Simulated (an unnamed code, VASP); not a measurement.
# Two plane-wave programs on Rh

```
CELL_PARAMETERS angstrom
0.00000 1.89997 1.89997
1.89997 0.00000 1.89997
1.89997 1.89997 0.00000
ATOMIC_POSITIONS crystal
Rh 0.00000 0.00000 0.00000
```

Alike in both runs: functional r2SCAN; k mesh 18 × 18 × 18; occupations gaussian, width 0.1 eV; no spin polarisation.

The unnamed code relaxed the structure, and its values are those at the end. VASP's run is a single point on that final structure, the one shown.

```csv
,VASP,unnamed code
version,VASP 6.6.1,unnamed code
potentials or method,"VASP PAW PBE potentials, release 64 (Rh_pv)","scalar-relativistic, plane waves, PAW"
plane-wave cutoff (eV),520,500
valence electrons in the cell,15,17
```

VASP gave:

| Item | Value |
| --- | --- |
| gap on the k mesh at the Fermi level (eV) | none |
| pressure (GPa) | 1.2 |

**Question.** What did the unnamed code give for the same quantities?

**Answer.** gap on the k mesh at the Fermi level (eV): none; pressure (GPa): 0.0.

VASP's potentials were made for PBE, not for r2SCAN. A gap of «none» marks a metal or a gap that the smearing closes. With one functional, cell and mesh, what is left measures potentials, basis and numerics. VASP's potentials hold 15 valence electrons a cell and the unnamed code's 17, so a difference there can come from the potentials and not from the codes.

Cost of the runs:

|  | unnamed code | VASP |
| --- | --- | --- |
| wall time | 17 s | not given |
| run on | 1 thread | 1 core |
| processor | Intel Xeon 6975P-C (Granite Rapids) | AMD EPYC 7571 |
| launch command | `dft run input.yaml --threads 1 --pin off --max-ram 2560MiB --backend cpu --events-out ev --progress --plain --runs-dir out` | `mpirun -np 1 vasp_std > vasp.out` |

Each time is that of a single run on a shared host, so it is rough. The unnamed code's time covers its whole relaxation, of 4 steps. The unnamed code was a development build. These times show the scale of the cost.
